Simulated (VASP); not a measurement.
# CeO3 (ReO3 type) (Pm-3m) in VASP: notebook, part 2 of 2

VASP 6.6.1.

## (3) Single point, PBE

This run uses another cell than the first one, of 19.60 Å³/atom, 1.021 times its volume.

The input, INCAR:

```
SYSTEM = CeO3
ALGO = Normal
EDIFF = 1E-7
ENCUT = 520
GGA = PE
ISIF = 2
ISMEAR = -1
LASPH = .True.
LCHARG = .False.
LREAL = .False.
LWAVE = .False.
NBANDS = 23
NELM = 100
PREC = Accurate
SIGMA = 0.06122561905347299
```

The input, KPOINTS:

```
k-points
0
Gamma
  9 9 9
  0 0 0
```

The input, POSCAR:

```
CeO3
1.0
    4.2799618595      0.0000000000      0.0000000000
    0.0000000000      4.2799618595      0.0000000000
    0.0000000000      0.0000000000      4.2799618595
Ce O
1 3
Direct
    0.0000000000      0.0000000000      0.0000000000
    0.5000000000      0.0000000000      0.0000000000
    0.0000000000      0.5000000000      0.0000000000
    0.0000000000      0.0000000000      0.5000000000
```

Potentials or basis: VASP PAW PBE potentials, release 64 (Ce, O).

Run with:

```console
$ cat potpaw_PBE.64/Ce/POTCAR potpaw_PBE.64/O/POTCAR > POTCAR
$ mpirun -np 1 vasp_std > vasp.out
```

OUTCAR:

```text
SYSTEM = CeO3
   EDIFF = 1E-7
   ENCUT = 520
   GGA = PE
   ISIF = 2
   ISMEAR = -1
   LASPH = .True.
   LREAL = .False.
   NELM = 100
   PREC = Accurate

 ion  position               nearest neighbor table
   1  0.000  0.000  0.000-   2 2.14   3 2.14   4 2.14   4 2.14   3 2.14   2 2.14
   2  0.500  0.000  0.000-   1 2.14   1 2.14
   3  0.000  0.500  0.000-   1 2.14   1 2.14
   4  0.000  0.000  0.500-   1 2.14   1 2.14

  LATTYP: Found a simple cubic cell.
 ALAT       =     4.2799618595

  Lattice vectors:

 A1 = (   4.2799618595,   0.0000000000,   0.0000000000)
 A2 = (   0.0000000000,   4.2799618595,   0.0000000000)
 A3 = (   0.0000000000,   0.0000000000,   4.2799618595)

Analysis of symmetry for initial positions (statically):
=====================================================================
 Subroutine PRICEL returns:
 Original cell was already a primitive cell.

 Routine SETGRP: Setting up the symmetry group for a
 simple cubic supercell.

 Subroutine GETGRP returns: Found 48 space group operations
 (whereof 48 operations were pure point group operations)
 out of a pool of 48 trial point group operations.

The static configuration has the point symmetry O_h .

Analysis of symmetry for dynamics (positions and initial velocities):
=====================================================================
 Subroutine PRICEL returns:
 Original cell was already a primitive cell.

 Routine SETGRP: Setting up the symmetry group for a
 simple cubic supercell.

 Subroutine GETGRP returns: Found 48 space group operations
 (whereof 48 operations were pure point group operations)
 out of a pool of 48 trial point group operations.

The dynamic configuration has the point symmetry O_h .

 Subroutine INISYM returns: Found 48 space group operations
 (whereof 48 operations are pure point group operations),
 and found     1 'primitive' translations

----------------------------------------------------------------------------------------

                                     Primitive cell

  volume of cell :      78.4007

  direct lattice vectors                    reciprocal lattice vectors
     4.279961860  0.000000000  0.000000000     0.233646942  0.000000000  0.000000000
     0.000000000  4.279961860  0.000000000     0.000000000  0.233646942  0.000000000
     0.000000000  0.000000000  4.279961860     0.000000000  0.000000000  0.233646942

  length of vectors
     4.279961860  4.279961860  4.279961860     0.233646942  0.233646942  0.233646942

  position of ions in fractional coordinates (direct lattice)
     0.000000000  0.000000000  0.000000000
     0.500000000  0.000000000  0.000000000
     0.000000000  0.500000000  0.000000000
     0.000000000  0.000000000  0.500000000

  ion indices of the primitive-cell ions
   primitive index   ion index
                 1           1
                 2           2
                 3           3
                 4           4

----------------------------------------------------------------------------------------

 KPOINTS: k-points

Automatic generation of k-mesh.
 Grid dimensions read from file:
 generate k-points for:    9    9    9

 Generating k-lattice:

  Cartesian coordinates                     Fractional coordinates (reciprocal lattice)
     0.025960771  0.000000000  0.000000000     0.111111111  0.000000000  0.000000000
     0.000000000  0.025960771  0.000000000     0.000000000  0.111111111  0.000000000
     0.000000000  0.000000000  0.025960771     0.000000000  0.000000000  0.111111111

  Length of vectors
     0.025960771  0.025960771  0.025960771

  Shift w.r.t. Gamma in fractional coordinates (k-lattice)
     0.000000000  0.000000000  0.000000000

 Subroutine IBZKPT returns following result:
 ===========================================

 Found     35 irreducible k-points:

 Following reciprocal coordinates:
            Coordinates               Weight
  0.000000  0.000000  0.000000      1.000000
  0.111111  0.000000  0.000000      6.000000
  0.222222  0.000000  0.000000      6.000000
  0.333333  0.000000  0.000000      6.000000
  0.444444  0.000000  0.000000      6.000000
  0.111111  0.111111  0.000000     12.000000
[... 16 lines left out ...]
  0.333333  0.333333  0.111111     24.000000
  0.444444  0.333333  0.111111     48.000000
 [... further k-points ...]
   k-points           NKPTS =     35   k-points in BZ     NKDIM =     35   number of bands    NBANDS=     23
   number of dos      NEDOS =    301   number of ions     NIONS =      4
   total plane-waves  NPLWV =  32768
   dimension x,y,z NGX =    32 NGY =   32 NGZ =   32
   dimension x,y,z NGXF=    64 NGYF=   64 NGZF=   64
   ions per type =               1   3
   NGX,Y,Z   is equivalent  to a cutoff of  12.43, 12.43, 12.43 a.u.
   NGXF,Y,Z  is equivalent  to a cutoff of  24.86, 24.86, 24.86 a.u.
 SYSTEM =  CeO3
   PREC   = accura    normal or accurate (medium, high low for compatibility)
   ISTART =      0    job   : 0-new  1-cont  2-samecut
   ICHARG =      2    charge: 1-file 2-atom 10-const
   ISPIN  =      1    spin polarized calculation?
   LNONCOLLINEAR =      F non collinear calculations
   LSORBIT =      F    spin-orbit coupling
   LASPH  =      T    aspherical Exc in radial PAW
   ENCUT  =  520.0 eV  38.22 Ry    6.18 a.u.   7.96  7.96  7.96*2*pi/ulx,y,z
   NELM   =    100;   NELMIN=  2; NELMDL= -5     # of ELM steps
   EDIFF  = 0.1E-06   stopping-criterion for ELM
   LREAL  =      F    real-space projection
   EDIFFG = 0.1E-05   stopping-criterion for IOM
   NSW    =      0    number of steps for IOM
   IBRION =     -1    ionic relax: 0-MD 1-quasi-New 2-CG
   NFREE  =      0    steps in history (QN), initial steepest desc. (CG)
   ISIF   =      2    stress and relaxation
   ISYM   =      2    0-nonsym 1-usesym 2-fastsym
   POTIM  = 0.5000    time-step for ionic-motion
   TEBEG  =    0.0;   TEEND  =   0.0 temperature during run
   PSTRESS=    0.0 pullay stress
   NELECT =      30.0000    total number of electrons
   NUPDOWN=      -1.0000    fix difference up-down
   EMIN   =  10.00;   EMAX   =-10.00  energy-range for DOS
   EFERMI =   0.00;   METHOD = LEGACY
   ISMEAR =    -1;   SIGMA  =   0.06  broadening in eV -4-tet -1-fermi 0-gaus
   EFERMI_NEDOS =   21; number of points for ismear=-14 and -15
   IALGO  =     38    algorithm
   IMIX   =      4    mixing-type and parameters
     AMIX     =   0.40;   BMIX     =  1.00
     AMIX_MAG =   1.60;   BMIX_MAG =  1.00
  volume/ion in A,a.u.               =      19.60       132.27
  Fermi-wavevector in a.u.,A,eV,Ry     =   1.188526  2.245988 19.219509  1.412594
  Thomas-Fermi vector in A             =   2.324654
   LORBIT       =      0    0 simple, 1 ext, 2 COOP (PROOUT), +10 PAW based schemes
   GGA     = PE    functional components
   LHFCALC =     F    Hartree Fock is set to
   AEXX    =    0.0000 exact exchange contribution
   IVDW    =     0    specifies the selected vdW correction
   LEPSILON=     F    determine dielectric tensor
   LRPA    =     F    only Hartree local field effects (RPA)
 non-spin polarized calculation
  energy-cutoff  :      520.00
  volume of cell :       78.40
 maximum number of plane-waves:      2135
 NGX is ok and might be reduce to    32
   NGX = 15   NGY = 15   NGZ = 15

 number of electron      29.9999978 magnetization

 Free energy of the ion-electron system (eV)
  ---------------------------------------------------
  ext. energy  EPLUGINS =         0.00000000
  ---------------------------------------------------
  free energy    TOTEN  =       -27.68873442 eV

  energy without entropy =      -27.59894624  energy(sigma->0) =      -27.64384033

 E-fermi :  -0.6724     XC(G=0):  -8.2483

 val. band max:       -0.6730322829   @ k =   0.4444   0.3333   0.1111
 cond. band min:      -0.6703346430   @ k =   0.4444   0.3333   0.2222
 fundamental gap:      0.0026976399
 Fermi energy:        -0.6723899601

 k-point     1 :       0.0000    0.0000    0.0000
  band No.  band energies     occupation
      1     -32.5502      2.00000
      2     -16.8140      2.00000
      3     -16.8140      2.00000
      4     -16.1856      2.00000
      5     -15.7926      2.00000
      6     -15.7926      2.00000
[... 15 lines left out ...]
     22       3.6017      0.00000
     23       3.6017      0.00000
[... 575 lines left out ...]
      1     -32.4713      2.00000
      2     -18.8982      2.00000
      3     -18.6123      2.00000
      4     -17.2738      2.00000
      5     -14.8976      2.00000
      6     -12.5137      2.00000
[... 15 lines left out ...]
     22       2.6204      0.00000
     23       3.2031      0.00000

 [... further k-points ...]
[... 5 lines left out ...]
  --------------------------------------------------------------------------------------
  -------------------------------------------------------------------------------------
  Total        0.9811624      0.9811624      0.9811624      0.0000000     -0.0000000      0.0000000
  in kB       20.0508034     20.0508034     20.0508034      0.0000000     -0.0000000      0.0000000
  external PRESSURE =      20.0508034 kB  Pullay stress =       0.0000000 kB

 VOLUME and BASIS-vectors are now :
 -----------------------------------------------------------------------------
  energy-cutoff  :      520.00
  volume of cell :       78.40
      direct lattice vectors                 reciprocal lattice vectors
     4.279961860  0.000000000  0.000000000     0.233646942  0.000000000  0.000000000
     0.000000000  4.279961860  0.000000000     0.000000000  0.233646942  0.000000000
     0.000000000  0.000000000  4.279961860     0.000000000  0.000000000  0.233646942

 POSITION                                       TOTAL-FORCE (eV/Angst)
 -----------------------------------------------------------------------------------
      0.00000      0.00000      0.00000         0.000000      0.000000      0.000000
      2.13998      0.00000      0.00000         0.000000      0.000000      0.000000
      0.00000      2.13998      0.00000         0.000000      0.000000      0.000000
      0.00000      0.00000      2.13998         0.000000      0.000000      0.000000
 -----------------------------------------------------------------------------------
    total drift:                                0.000000      0.000000     -0.000000

  FREE ENERGIE OF THE ION-ELECTRON SYSTEM (eV)
  ---------------------------------------------------
  free  energy   TOTEN  =       -27.6887344206 eV

  energy  without entropy=      -27.5989462394  energy(sigma->0) =      -27.64384033
```

stdout:

```text
POSCAR found type information on POSCAR CeO
 POSCAR found :  2 types and       4 ions
 scaLAPACK will be used
 LDA part: xc-table for (Slater+PW92), standard interpolation
 POSCAR, INCAR and KPOINTS ok, starting setup
 FFT: planning ... GRIDC
 FFT: planning ... GRID_SOFT
 FFT: planning ... GRID
 WAVECAR not read
 entering main loop
```

Wall time 58 s (1 thread of Intel Xeon Platinum 8488C (Sapphire Rapids), shared host); peak memory 0.22 GiB.

What came out:

| Property | Result |
| --- | --- |
| Free energy | -27.6887 eV |
| Pressure | 2.0 GPa |
| Band gap on the k mesh | zero (band 15 reaches -0.17 eV, above the bottom of band 16 at -0.95 eV) |

Caveat: spin-orbit coupling is left out, which moves the levels of the heavy elements; the run has no spin polarisation; without U or exact exchange the f levels are misplaced, which can close gaps and shift moments and volumes. With open d or f shells a metallic result of PBE can be an artefact of self-interaction; +U or a hybrid may open a gap.

## (4) Single point, PBE

This run uses another cell than the first one, of 20.01 Å³/atom, 1.043 times its volume.

The input, INCAR:

```
ALGO = Normal
EDIFF = 1E-7
ENCUT = 520
GGA = PE
ISIF = 2
ISMEAR = -1
LASPH = True
LCHARG = False
LREAL = False
LWAVE = False
NBANDS = 23
NELM = 100
PREC = Accurate
SIGMA = 0.06122561905347299
```

The input, KPOINTS:

```
k-points
0
Gamma
  9 9 9
```

The input, POSCAR:

```
CeO3
1.0
    4.3094797706      0.0000000000      0.0000000000
    0.0000000000      4.3094797706      0.0000000000
    0.0000000000      0.0000000000      4.3094797706
Ce O
1 3
Direct
    0.0000000000      0.0000000000      0.0000000000
    0.5000000000      0.0000000000      0.0000000000
    0.0000000000      0.5000000000      0.0000000000
    0.0000000000      0.0000000000      0.5000000000
```

Run with:

```console
$ cat potpaw_PBE.64/Ce/POTCAR potpaw_PBE.64/O/POTCAR > POTCAR
$ mpirun -np 1 vasp_std > vasp.out
```

Wall time 58 s (1 thread of Intel Xeon Platinum 8488C (Sapphire Rapids), shared host); peak memory 0.22 GiB.

Results (log left out):

- Free energy: -27.7055 eV
- Pressure: 0.9 GPa
- Band gap on the k mesh: zero (band 15 reaches -0.37 eV, above the bottom of band 16 at -1.08 eV)

Levels at points of the mesh, in eV from the Fermi level:
```csv
k point,band 11,band 12,band 13,band 14,band 15,band 16,band 17,band 18,band 19,band 20
"(0.00, 0.00, 0.00)",-0.77,-0.77,-0.77,0.45,0.45,0.45,2.68,3.20,3.20,3.20
```

Caveat: spin-orbit coupling is left out, which moves the levels of the heavy elements; the run has no spin polarisation; without U or exact exchange the f levels are misplaced, which can close gaps and shift moments and volumes. With open d or f shells a metallic result of PBE can be an artefact of self-interaction; +U or a hybrid may open a gap.

## (5) Overview

```tsv
cell	gap on the mesh (eV)	pressure (GPa)
a = 4.250 Å, 4 atoms	none	3.2
a = 4.280 Å, 4 atoms	none	2.0
a = 4.309 Å, 4 atoms	none	0.9
```

Alike in all rows: task single point; level PBE; potentials or basis VASP PAW PBE potentials, release 64 (Ce, O); no spin polarisation; k mesh 9 × 9 × 9; cutoff (eV) 520; smearing fermi-dirac 0.0612256 eV.

Caveats: spin-orbit coupling is left out, which moves the levels of the heavy elements; the run has no spin polarisation; without U or exact exchange the f levels are misplaced, which can close gaps and shift moments and volumes.

Absolute energies hang on the potentials; compare differences alone.
